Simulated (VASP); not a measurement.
# MgO2 (R-3m) in VASP: single point with PBEsol

Aim: the single point of MgO2 with PBEsol.

Program: VASP 6.6.1. These are calculated values, not measurements. Logs are shortened: lines on timing, memory, paths and dates and some standing lists are left out, and cuts for length are marked.

## Step 1: The cell of the first run

It takes space group R-3m (No. 166, trigonal). Conventional cell: a = 3.199 Å, b = 3.199 Å, c = 10.372 Å, α = 90.00°, β = 90.00°, γ = 120.00°. Mg (site symmetry -3m) has 6 O at 2.10 Å within 2.8 Å. O (site symmetry 3m) has 1 O at 1.47 Å within 2.0 Å.

## Step 2: Single point, PBEsol (strain +0.0100 x Voigt [1, 1, 0, 0, 0, 0])

INCAR

```
PREC = Accurate
ENCUT = 840
EDIFF = 1E-6
ISMEAR = 0
SIGMA = 0.05
LREAL = F
LASPH = T
NELM = 120
ALGO = Normal
ISIF = 2
LWAVE = F
LCHARG = F
GGA = PS
NBANDS = 18
GGA_COMPAT = F
```

KPOINTS

```
Automatic mesh
0
Gamma
  12 12 12
```

POSCAR

```
MgO2
1.0
    1.5996617045      0.9235651157      3.4573706250
   -1.5996617045      0.9235651157      3.4573706250
    0.0000000000     -1.8471302314      3.4573706250
Mg O
1 2
Direct
    0.0000000000      0.0000000000      0.0000000000
    0.4291433728      0.4291433728      0.4291433728
    0.5708566272      0.5708566272      0.5708566272
```

Potentials or basis: VASP PAW PBE potentials, release 64 (Mg_sv, O).

The run is started by

```console
> cat potpaw_PBE.64/Mg_sv/POTCAR potpaw_PBE.64/O/POTCAR > POTCAR
> mpirun -np 1 vasp_std > vasp.out
```

OUTCAR:

```text
PREC = Accurate
   ENCUT = 840
   EDIFF = 1E-6
   ISMEAR = 0
   LREAL = F
   LASPH = T
   NELM = 120
   ISIF = 2
   GGA = PS

 ion  position               nearest neighbor table
   1  0.000  0.000  0.000-   3 2.10   2 2.10   3 2.10   3 2.10   2 2.10   2 2.10
   2  0.429  0.429  0.429-   3 1.47   1 2.10   1 2.10   1 2.10
   3  0.571  0.571  0.571-   2 1.47   1 2.10   1 2.10   1 2.10

  LATTYP: Found a trigonal (rhomboedric) cell.
 ALAT       =     3.9198599121
 COS(alpha) =     0.6669225748

  Lattice vectors:

 A1 = (   1.5996617045,   0.9235651157,   3.4573706250)
 A2 = (  -1.5996617045,   0.9235651157,   3.4573706250)
 A3 = (   0.0000000000,  -1.8471302314,   3.4573706250)

Analysis of symmetry for initial positions (statically):
=====================================================================
 Subroutine PRICEL returns:
 Original cell was already a primitive cell.

 Routine SETGRP: Setting up the symmetry group for a
 trigonal (rhombohedral) supercell.

 Subroutine GETGRP returns: Found 12 space group operations
 (whereof 12 operations were pure point group operations)
 out of a pool of 12 trial point group operations.

The static configuration has the point symmetry D_3d.

Analysis of symmetry for dynamics (positions and initial velocities):
=====================================================================
 Subroutine PRICEL returns:
 Original cell was already a primitive cell.

 Routine SETGRP: Setting up the symmetry group for a
 trigonal (rhombohedral) supercell.

 Subroutine GETGRP returns: Found 12 space group operations
 (whereof 12 operations were pure point group operations)
 out of a pool of 12 trial point group operations.

The dynamic configuration has the point symmetry D_3d.

 Subroutine INISYM returns: Found 12 space group operations
 (whereof 12 operations are pure point group operations),
 and found     1 'primitive' translations

----------------------------------------------------------------------------------------

                                     Primitive cell

  volume of cell :      30.6473

  direct lattice vectors                    reciprocal lattice vectors
     1.599661704  0.923565116  3.457370625     0.312566087  0.180460115  0.096412381
    -1.599661704  0.923565116  3.457370625    -0.312566087  0.180460115  0.096412381
     0.000000000 -1.847130231  3.457370625     0.000000000 -0.360920229  0.096412381

  length of vectors
     3.919859912  3.919859912  3.919859912     0.373575640  0.373575640  0.373575640

  position of ions in fractional coordinates (direct lattice)
     0.000000000  0.000000000  0.000000000
     0.429143373  0.429143373  0.429143373
     0.570856627  0.570856627  0.570856627

  ion indices of the primitive-cell ions
   primitive index   ion index
                 1           1
                 2           2
                 3           3

----------------------------------------------------------------------------------------

 KPOINTS: Automatic mesh

Automatic generation of k-mesh.
 Grid dimensions read from file:
 generate k-points for:   12   12   12

 Generating k-lattice:

  Cartesian coordinates                     Fractional coordinates (reciprocal lattice)
     0.026047174  0.015038343  0.008034365     0.083333333  0.000000000  0.000000000
    -0.026047174  0.015038343  0.008034365     0.000000000  0.083333333  0.000000000
     0.000000000 -0.030076686  0.008034365     0.000000000  0.000000000  0.083333333

  Length of vectors
     0.031131303  0.031131303  0.031131303

  Shift w.r.t. Gamma in fractional coordinates (k-lattice)
     0.000000000  0.000000000  0.000000000

 Subroutine IBZKPT returns following result:
 ===========================================

 Found    189 irreducible k-points:

 Following reciprocal coordinates:
            Coordinates               Weight
  0.000000  0.000000  0.000000      1.000000
  0.083333  0.000000  0.000000      6.000000
  0.166667 -0.000000  0.000000      6.000000
  0.250000  0.000000  0.000000      6.000000
  0.333333 -0.000000  0.000000      6.000000
  0.416667 -0.000000  0.000000      6.000000
[... 16 lines left out ...]
  0.500000  0.166667  0.000000     12.000000
 -0.416667  0.166667  0.000000     12.000000
 [... further k-points ...]
   k-points           NKPTS =    189   k-points in BZ     NKDIM =    189   number of bands    NBANDS=     18
   number of dos      NEDOS =    301   number of ions     NIONS =      3
   total plane-waves  NPLWV =  64000
   dimension x,y,z NGX =    40 NGY =   40 NGZ =   40
   dimension x,y,z NGXF=    80 NGYF=   80 NGZF=   80
   ions per type =               1   2
   NGX,Y,Z   is equivalent  to a cutoff of  16.96, 16.96, 16.96 a.u.
   NGXF,Y,Z  is equivalent  to a cutoff of  33.93, 33.93, 33.93 a.u.
 SYSTEM =  unknown system
   PREC   = accura    normal or accurate (medium, high low for compatibility)
   ISTART =      0    job   : 0-new  1-cont  2-samecut
   ICHARG =      2    charge: 1-file 2-atom 10-const
   ISPIN  =      1    spin polarized calculation?
   LNONCOLLINEAR =      F non collinear calculations
   LSORBIT =      F    spin-orbit coupling
   LASPH  =      T    aspherical Exc in radial PAW
   ENCUT  =  840.0 eV  61.74 Ry    7.86 a.u.   9.26  9.26  9.26*2*pi/ulx,y,z
   NELM   =    120;   NELMIN=  2; NELMDL= -5     # of ELM steps
   EDIFF  = 0.1E-05   stopping-criterion for ELM
   LREAL  =      F    real-space projection
   EDIFFG = 0.1E-04   stopping-criterion for IOM
   NSW    =      0    number of steps for IOM
   IBRION =     -1    ionic relax: 0-MD 1-quasi-New 2-CG
   NFREE  =      0    steps in history (QN), initial steepest desc. (CG)
   ISIF   =      2    stress and relaxation
   ISYM   =      2    0-nonsym 1-usesym 2-fastsym
   POTIM  = 0.5000    time-step for ionic-motion
   TEBEG  =    0.0;   TEEND  =   0.0 temperature during run
   PSTRESS=    0.0 pullay stress
   NELECT =      22.0000    total number of electrons
   NUPDOWN=      -1.0000    fix difference up-down
   EMIN   =  10.00;   EMAX   =-10.00  energy-range for DOS
   EFERMI =   0.00;   METHOD = LEGACY
   ISMEAR =     0;   SIGMA  =   0.05  broadening in eV -4-tet -1-fermi 0-gaus
   EFERMI_NEDOS =   21; number of points for ismear=-14 and -15
   IALGO  =     38    algorithm
   IMIX   =      4    mixing-type and parameters
     AMIX     =   0.40;   BMIX     =  1.00
     AMIX_MAG =   1.60;   BMIX_MAG =  1.00
  volume/ion in A,a.u.               =      10.22        68.94
  Fermi-wavevector in a.u.,A,eV,Ry     =   1.465834  2.770024 29.234418  2.148669
  Thomas-Fermi vector in A             =   2.581644
   LORBIT       =      0    0 simple, 1 ext, 2 COOP (PROOUT), +10 PAW based schemes
   GGA     = PS    functional components
   LHFCALC =     F    Hartree Fock is set to
   AEXX    =    0.0000 exact exchange contribution
   IVDW    =     0    specifies the selected vdW correction
   LEPSILON=     F    determine dielectric tensor
   LRPA    =     F    only Hartree local field effects (RPA)
 non-spin polarized calculation
 Gauss-broadening in eV      SIGMA  =   0.05
  energy-cutoff  :      840.00
  volume of cell :       30.65
 maximum number of plane-waves:      1713
 NGX is ok and might be reduce to    40

 number of electron      21.9999996 magnetization

 Free energy of the ion-electron system (eV)
  ---------------------------------------------------
  ext. energy  EPLUGINS =         0.00000000
  ---------------------------------------------------
  free energy    TOTEN  =       -17.19232365 eV

  energy without entropy =      -17.19232365  energy(sigma->0) =      -17.19232365

 E-fermi :   3.0711     XC(G=0): -10.6960

 val. band max:        2.6509847425   @ k =   0.5000   0.5000   0.5000
 cond. band min:       5.1243498540   @ k =   0.5000   0.5000   0.5000
 fundamental gap:      2.4733651115
 Fermi energy:         3.0711257692

 k-point     1 :       0.0000    0.0000    0.0000
  band No.  band energies     occupation
      1     -70.4709      2.00000
      2     -37.4427      2.00000
      3     -37.4090      2.00000
      4     -37.4090      2.00000
      5     -18.9524      2.00000
      6     -11.7764      2.00000
[... 10 lines left out ...]
     17      17.2481      0.00000
     18      19.1471      0.00000

 k-point     2 :       0.0833    0.0000    0.0000
  band No.  band energies     occupation
      1     -70.4709      2.00000
      2     -37.4424      2.00000
      3     -37.4115      2.00000
      4     -37.4095      2.00000
      5     -18.9199      2.00000
      6     -11.7992      2.00000
[... 10 lines left out ...]
     17      17.4411      0.00000
     18      18.8329      0.00000

 k-point     3 :       0.1667   -0.0000    0.0000
  band No.  band energies     occupation
      1     -70.4704      2.00000
      2     -37.4415      2.00000
      3     -37.4181      2.00000
      4     -37.4109      2.00000
      5     -18.8298      2.00000
      6     -11.8612      2.00000
[... 10 lines left out ...]
     17      18.0044      0.00000
     18      18.1335      0.00000

 k-point     4 :       0.2500    0.0000    0.0000
  band No.  band energies     occupation
      1     -70.4700      2.00000
      2     -37.4405      2.00000
      3     -37.4271      2.00000
      4     -37.4128      2.00000
      5     -18.7032      2.00000
      6     -11.9456      2.00000
[... 10 lines left out ...]
     17      17.6579      0.00000
     18      18.8731      0.00000

 k-point     5 :       0.3333   -0.0000    0.0000
  band No.  band energies     occupation
      1     -70.4693      2.00000
      2     -37.4401      2.00000
      3     -37.4355      2.00000
      4     -37.4147      2.00000
      5     -18.5720      2.00000
      6     -12.0303      2.00000
[... 10 lines left out ...]
     17      17.6280      0.00000
     18      19.6314      0.00000

 k-point     6 :       0.4167   -0.0000    0.0000
  band No.  band energies     occupation
      1     -70.4688      2.00000
      2     -37.4437      2.00000
      3     -37.4376      2.00000
      4     -37.4161      2.00000
      5     -18.4728      2.00000
      6     -12.0929      2.00000
[... 10 lines left out ...]
     17      17.4632      0.00000
     18      19.8094      0.00000

 k-point     7 :       0.5000    0.0000    0.0000
  band No.  band energies     occupation
      1     -70.4686      2.00000
      2     -37.4459      2.00000
      3     -37.4375      2.00000
      4     -37.4166      2.00000
      5     -18.4357      2.00000
      6     -12.1160      2.00000
[... 10 lines left out ...]
     17      17.3233      0.00000
     18      19.8593      0.00000

 k-point     8 :       0.0833    0.0833    0.0000
  band No.  band energies     occupation
      1     -70.4709      2.00000
      2     -37.4425      2.00000
      3     -37.4114      2.00000
      4     -37.4096      2.00000
      5     -18.9106      2.00000
      6     -11.8437      2.00000
[... 10 lines left out ...]
     17      17.3363      0.00000
     18      18.7896      0.00000
[... 229 lines left out ...]
     17      17.7657      0.00000
     18      18.3388      0.00000

 k-point    20 :       0.2500    0.1667    0.0000
  band No.  band energies     occupation
      1     -70.4701      2.00000
      2     -37.4413      2.00000
      3     -37.4232      2.00000
      4     -37.4127      2.00000
      5     -18.7063      2.00000
      6     -12.1106      2.00000
[... 10 lines left out ...]
     17      17.8773      0.00000
     18      18.7612      0.00000

 k-point    21 :       0.3333    0.1667    0.0000
  band No.  band energies     occupation
      1     -70.4695      2.00000
      2     -37.4404      2.00000
      3     -37.4297      2.00000
      4     -37.4156      2.00000
      5     -18.5921      2.00000
      6     -12.1897      2.00000
[... 10 lines left out ...]
     17      18.1297      0.00000
     18      19.2271      0.00000

 k-point    22 :       0.4167    0.1667    0.0000
  band No.  band energies     occupation
      1     -70.4690      2.00000
      2     -37.4397      2.00000
      3     -37.4355      2.00000
      4     -37.4188      2.00000
      5     -18.4843      2.00000
      6     -12.2305      2.00000
[... 10 lines left out ...]
     17      17.9425      0.00000
     18      19.6176      0.00000

 k-point    23 :       0.5000    0.1667    0.0000
  band No.  band energies     occupation
      1     -70.4687      2.00000
      2     -37.4413      2.00000
      3     -37.4375      2.00000
      4     -37.4213      2.00000
      5     -18.4138      2.00000
      6     -12.2217      2.00000
[... 10 lines left out ...]
     17      17.4726      0.00000
     18      19.7838      0.00000

 k-point    24 :      -0.4167    0.1667    0.0000
  band No.  band energies     occupation
      1     -70.4685      2.00000
      2     -37.4425      2.00000
      3     -37.4374      2.00000
      4     -37.4222      2.00000
      5     -18.4019      2.00000
      6     -12.1641      2.00000
[... 10 lines left out ...]
     17      17.2208      0.00000
     18      19.7637      0.00000

 [... further k-points ...]

------------------------ aborting loop because EDIFF is reached ----------------------------------------

  FORCE on cell =-STRESS in cart. coord.  units (eV):
  Direction    XX          YY          ZZ          XY          YZ          ZX
  --------------------------------------------------------------------------------------
  -------------------------------------------------------------------------------------
  Total       -0.5597492     -0.5597492      0.1345429      0.0000000     -0.0000000      0.0000000
  in kB      -29.2624848    -29.2624848      7.0336139      0.0000000     -0.0000000      0.0000000
  external PRESSURE =     -17.1637852 kB  Pullay stress =       0.0000000 kB

 VOLUME and BASIS-vectors are now :
 -----------------------------------------------------------------------------
  energy-cutoff  :      840.00
  volume of cell :       30.65
      direct lattice vectors                 reciprocal lattice vectors
     1.599661704  0.923565116  3.457370625     0.312566087  0.180460115  0.096412381
    -1.599661704  0.923565116  3.457370625    -0.312566087  0.180460115  0.096412381
     0.000000000 -1.847130231  3.457370625     0.000000000 -0.360920229  0.096412381

 POSITION                                       TOTAL-FORCE (eV/Angst)
 -----------------------------------------------------------------------------------
      0.00000      0.00000      0.00000         0.000000      0.000000      0.000000
      0.00000      0.00000      4.45112         0.000000      0.000000     -0.267753
      0.00000      0.00000      5.92099         0.000000     -0.000000      0.267753
 -----------------------------------------------------------------------------------
    total drift:                                0.000000      0.000000      0.000000

  FREE ENERGIE OF THE ION-ELECTRON SYSTEM (eV)
  ---------------------------------------------------
  free  energy   TOTEN  =       -17.1923236543 eV

  energy  without entropy=      -17.1923236543  energy(sigma->0) =      -17.19232365
```

It took 4.3 min on 1 thread of AMD EPYC 7R13 (Zen 3), shared host; peak memory 0.33 GiB.

What came out:

```
Free energy            : -17.1923 eV
Pressure               : -1.7 GPa
Largest force          : 0.268 eV/Å
Band gap on the k mesh : 2.47 eV
```

Forces in eV/Å, atoms in the order of the input:
```
Mg   0.000  0.000  0.000
O    0.000  0.000 -0.268
O    0.000  0.000  0.268
```

Caveat: the cell differs from its parent crystal (strain +0.0100 x Voigt [1, 1, 0, 0, 0, 0]); the PAW data sets were made with another functional, which shifts forces and pressure a little. A k mesh can miss the band edges.
